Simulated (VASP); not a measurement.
# Mn (P6_3/mmc) in VASP: further runs, part 2 of 2

VASP 6.6.1.

### 5 Single point, r2SCAN

This run uses another cell than the first one: it holds 4 atoms, not 2.

File POSCAR:

```
Mn
1.0
    3.6671850086      0.0000000000      0.0000000000
   -1.8335925043      3.1758753778      0.0000000000
    0.0000000000      0.0000000000      4.2908661412
Mn
4
Direct
    0.0000000000      0.0000000000      0.2500000000
    0.0000000000      0.0000000000      0.7500000000
    0.3333333333      0.6666666667      0.7500000000
    0.6666666667      0.3333333333      0.2500000000
```

File INCAR.step1:

```
  ALGO = Normal
  EDIFF = 1E-4
  ENCUT = 520
  GGA = PE
  ISMEAR = 0
  LASPH = T
  LCHARG = F
  LREAL = F
  LWAVE = T
  NBANDS = 34
  NELM = 100
  PREC = Accurate
  SIGMA = 0.1
```

File INCAR.step2:

```
  ALGO = Normal
  EDIFF = 1E-6
  ENCUT = 520
  ISIF = 2
  ISMEAR = 0
  ISTART = 1
  LASPH = T
  LCHARG = F
  LMIXTAU = T
  LREAL = F
  LWAVE = F
  METAGGA = R2SCAN
  NBANDS = 34
  NELM = 100
  PREC = Accurate
  SIGMA = 0.1
```

File KPOINTS:

```
k-points
0
Gamma
  15 15 12
```

Command:

```console
> cat potpaw_PBE.64/Mn_pv/POTCAR > POTCAR
> cp INCAR.step1 INCAR
> mpirun -np 1 vasp_std > vasp.out
> cp INCAR.step2 INCAR
> mpirun -np 1 vasp_std > vasp.out
```

Wall time 15 min (1 thread of Intel Xeon Platinum 8488C (Sapphire Rapids), shared host); peak memory 0.33 GiB.

It converged, with:

```
Free energy            : -53.8566 eV
Pressure               : 1.2 GPa
Band gap on the k mesh : zero (band 26 reaches 9.23 eV, above the bottom of band 27 at 8.05 eV)
```

Stress tensor (GPa, compression positive):
```
1.40 0.00 0.00
0.00 1.40 0.00
0.00 0.00 0.66
```

Levels at points of the mesh, in eV from the Fermi level:
| k point | band 22 | band 23 | band 24 | band 25 | band 26 | band 27 | band 28 | band 29 | band 30 | band 31 |
| --- | --- | --- | --- | --- | --- | --- | --- | --- | --- | --- |
| (0.00, 0.00, 0.00) | -1.46 | -1.46 | -1.06 | -1.06 | -0.74 | -0.74 | -0.24 | -0.21 | 0.97 | 0.97 |
| (0.00, 0.00, 0.50) | -1.64 | -1.64 | -1.64 | -0.59 | -0.59 | -0.59 | -0.59 | 0.25 | 0.25 | 0.63 |

Caveat: the PAW data sets were made with another functional, which shifts forces and pressure a little; the run has no spin polarisation. Spin polarisation is off, so any magnetic state and its effect on volume and gap are missing.

### 6 Single point, r2SCAN, collinear spin, ferromagnetic start

This run uses another cell than the first one: it holds 4 atoms, not 2.

File POSCAR:

```
Mn
1.0
    2.8183810192      0.0000000000      0.0000000000
   -1.4091905096      2.4407895602      0.0000000000
    0.0000000000      0.0000000000      9.0151969096
Mn
4
Direct
    0.0000000000      0.0000000000      0.0000000000
    0.0000000000      0.0000000000      0.5000000000
    0.3333333333      0.6666666667      0.7500000000
    0.6666666667      0.3333333333      0.2500000000
```

File INCAR.step1:

```
SYSTEM = Mn
  PREC = Accurate
  ENCUT = 520
  ISMEAR = 0
  SIGMA = 0.1
  LREAL = .FALSE.
  LASPH = .TRUE.
  NELM = 150
  ISPIN = 2
  MAGMOM = 3.95 3.95 3.93 3.93
  LMAXMIX = 4
  NBANDS = 38
  GGA = PE
  ALGO = Normal
  EDIFF = 1E-4
  LWAVE = .TRUE.
  LCHARG = .FALSE.
```

File INCAR.step2:

```
SYSTEM = Mn
  PREC = Accurate
  ENCUT = 520
  EDIFF = 1E-7
  ISMEAR = 0
  SIGMA = 0.1
  LREAL = .FALSE.
  LASPH = .TRUE.
  NELM = 150
  ALGO = Normal
  ISIF = 2
  LWAVE = .FALSE.
  LCHARG = .TRUE.
  ISPIN = 2
  MAGMOM = 3.95 3.95 3.93 3.93
  LORBIT = 11
  LMAXMIX = 4
  METAGGA = R2SCAN
  LMIXTAU = .TRUE.
  LELF = .TRUE.
  LVHAR = .TRUE.
  NBANDS = 38
  ISTART = 1
```

File KPOINTS:

```
regular mesh
0
G
  9 9 2
  0 0 0
```

Potentials or basis: VASP PAW PBE potentials, release 64 (Mn_pv).

Command:

```console
> cat potpaw_PBE.64/Mn_pv/POTCAR > POTCAR
> cp INCAR.step1 INCAR
> mpirun -np 1 vasp_std > vasp.out
> cp INCAR.step2 INCAR
> mpirun -np 1 vasp_std > vasp.out
```

OUTCAR:

```text
SYSTEM = Mn
   PREC = Accurate
   ENCUT = 520
   EDIFF = 1E-7
   ISMEAR = 0
   LREAL = .FALSE.
   LASPH = .TRUE.
   NELM = 150
   ISIF = 2
   ISPIN = 2
   LORBIT = 11
   METAGGA = R2SCAN
   ISTART = 1

 ion  position               nearest neighbor table
   1  0.000  0.000  0.000-   3 2.78   4 2.78   4 2.78   3 2.78   4 2.78   3 2.78
   2  0.000  0.000  0.500-   3 2.78   4 2.78   4 2.78   3 2.78   4 2.78   3 2.78
   3  0.333  0.667  0.750-   1 2.78   2 2.78   1 2.78   2 2.78   1 2.78   2 2.78
   4  0.667  0.333  0.250-   1 2.78   2 2.78   1 2.78   2 2.78   1 2.78   2 2.78

  LATTYP: Found a hexagonal cell.
 ALAT       =     2.8183810192
 C/A-ratio  =     3.1987147402

  Lattice vectors:

[... 2195 lines left out ...]
    -1.409190510  2.440789560  0.000000000     0.000000000  0.409703490  0.000000000
     0.000000000  0.000000000  9.015196910     0.000000000  0.000000000  0.110923811

 POSITION                                       TOTAL-FORCE (eV/Angst)
 -----------------------------------------------------------------------------------
      0.00000      0.00000      0.00000        -0.000000      0.000000      0.000000
      0.00000      0.00000      4.50760        -0.000000      0.000000      0.000000
     -0.00000      1.62719      6.76140        -0.000000      0.000000     -0.000000
      1.40919      0.81360      2.25380         0.000000     -0.000000     -0.000000
 -----------------------------------------------------------------------------------
    total drift:                                0.000000      0.000000      0.000000

  FREE ENERGIE OF THE ION-ELECTRON SYSTEM (eV)
  ---------------------------------------------------
  free  energy   TOTEN  =       -58.4382288954 eV

  energy  without entropy=      -58.4237843940  energy(sigma->0) =      -58.43100664

 total charge

# of ion       s       p       d       tot
------------------------------------------
    1        0.351   6.231   4.940  11.522
    2        0.351   6.231   4.940  11.522
    3        0.354   6.230   4.941  11.524
    4        0.354   6.230   4.941  11.524
--------------------------------------------------
tot          1.410  24.921  19.762  46.093

 magnetization (x)

# of ion       s       p       d       tot
------------------------------------------
    1       -0.011  -0.013   3.804   3.781
    2       -0.011  -0.013   3.804   3.781
    3       -0.014  -0.012   3.796   3.771
    4       -0.014  -0.012   3.796   3.771
--------------------------------------------------
tot         -0.049  -0.049  15.201  15.103
```

OUTCAR.step1:

```text
SYSTEM = Mn
   PREC = Accurate
   ENCUT = 520
   ISMEAR = 0
   LREAL = .FALSE.
   LASPH = .TRUE.
   NELM = 150
[... 2217 lines left out ...]
      0.00000      0.00000      4.50760        -0.000000      0.000000     -0.000000
     -0.00000      1.62719      6.76140        -0.000000      0.000000      0.000000
      1.40919      0.81360      2.25380         0.000000     -0.000000      0.000000
 -----------------------------------------------------------------------------------
    total drift:                                0.000000      0.000000      0.000000

  FREE ENERGIE OF THE ION-ELECTRON SYSTEM (eV)
  ---------------------------------------------------
  free  energy   TOTEN  =       -33.5681298240 eV

  energy  without entropy=      -33.5471710474  energy(sigma->0) =      -33.55765044
```

OSZICAR.step1:

```text
N       E                     dE             d eps       ncg     rms          rms(c)
DAV:   1     0.633671005758E+03    0.63367E+03   -0.30134E+04  3776   0.177E+03
DAV:   2     0.151214551963E+01   -0.63216E+03   -0.60797E+03  3660   0.519E+02
DAV:   3    -0.356059028064E+02   -0.37118E+02   -0.35403E+02  3916   0.141E+02
DAV:   4    -0.363262961596E+02   -0.72039E+00   -0.71810E+00  3852   0.200E+01
DAV:   5    -0.363402277728E+02   -0.13932E-01   -0.13931E-01  3870   0.285E+00    0.204E+01
DAV:   6    -0.330691640511E+02    0.32711E+01   -0.28275E+01  3762   0.429E+01    0.158E+01
DAV:   7    -0.339824816854E+02   -0.91332E+00   -0.42419E+00  3970   0.213E+01    0.105E+01
DAV:   8    -0.340233061773E+02   -0.40824E-01   -0.62951E+00  4078   0.209E+01    0.979E+00
DAV:   9    -0.335453575421E+02    0.47795E+00   -0.16085E+00  4050   0.112E+01    0.278E+00
DAV:  10    -0.335549485322E+02   -0.95910E-02   -0.22393E-01  3792   0.297E+00    0.139E+00
DAV:  11    -0.335590022029E+02   -0.40537E-02   -0.88984E-03  3810   0.895E-01    0.588E-01
DAV:  12    -0.335676474417E+02   -0.86452E-02   -0.11010E-02  3738   0.537E-01    0.176E-01
DAV:  13    -0.335680859041E+02   -0.43846E-03   -0.75202E-04  3304   0.152E-01    0.851E-02
DAV:  14    -0.335681298240E+02   -0.43920E-04   -0.32674E-05  1950   0.423E-02
   1 F= -.33568130E+02 E0= -.33557650E+02  d E =-.209588E-01  mag=    13.9860
```

Run time: 6.4 min. Hardware: 1 thread of Intel Xeon 6975P-C, shared host; peak memory 0.28 GiB.

What came out:

| Property | Result |
| --- | --- |
| Free energy | -58.4382 eV |
| Pressure | 0.2 GPa |
| Net moment | 15.35 μB per cell |
| Site moments | Mn +3.78, +3.77 μB |
| Valence electrons inside the program's atomic spheres | Mn 11.52 |

Caveat: the PAW data sets were made with another functional, which shifts forces and pressure a little.

### 7 Summary

| task | spin | cell | k mesh | cutoff (eV) | gap on the mesh (eV) | pressure (GPa) | moment (μB) |
| --- | --- | --- | --- | --- | --- | --- | --- |
| single point | collinear, ferromagnetic start | a = 2.455, b = 2.455, c = 3.992 Å, angles 90.0, 90.0, 120.0°, 2 atoms | 9 × 9 × 4 | 520 | none | 0.3 | 0.00 |
| relaxation of cell and atoms | collinear, ferromagnetic start | relaxed from a = 2.484, b = 2.484, c = 4.026 Å, angles 90.0, 90.0, 120.0°, 2 atoms | 9 × 9 × 4 | 600 | none | -0.3 | 0.00 |
| single point | collinear | a = 3.657, b = 3.657, c = 4.345 Å, angles 90.0, 90.0, 120.0°, 4 atoms | 9 × 9 × 2 | 520 | none | 1.2 | 0.00 |
| single point | off | a = 3.667, b = 3.667, c = 4.291 Å, angles 90.0, 90.0, 120.0°, 4 atoms | 15 × 15 × 12 | 520 | none | 1.2 | - |
| single point | collinear, ferromagnetic start | a = 2.818, b = 2.818, c = 9.015 Å, angles 90.0, 90.0, 120.0°, 4 atoms | 9 × 9 × 2 | 520 | none | 0.2 | 15.35 |

Alike in all rows: level r2SCAN; potentials or basis VASP PAW PBE potentials, release 64 (Mn_pv); smearing gaussian 0.1 eV.

Caveats: some runs use coarse meshes; the PAW data sets were made with another functional, which shifts forces and pressure a little.

Total energies depend on the potentials used, so only differences within one code and one set of settings carry meaning.
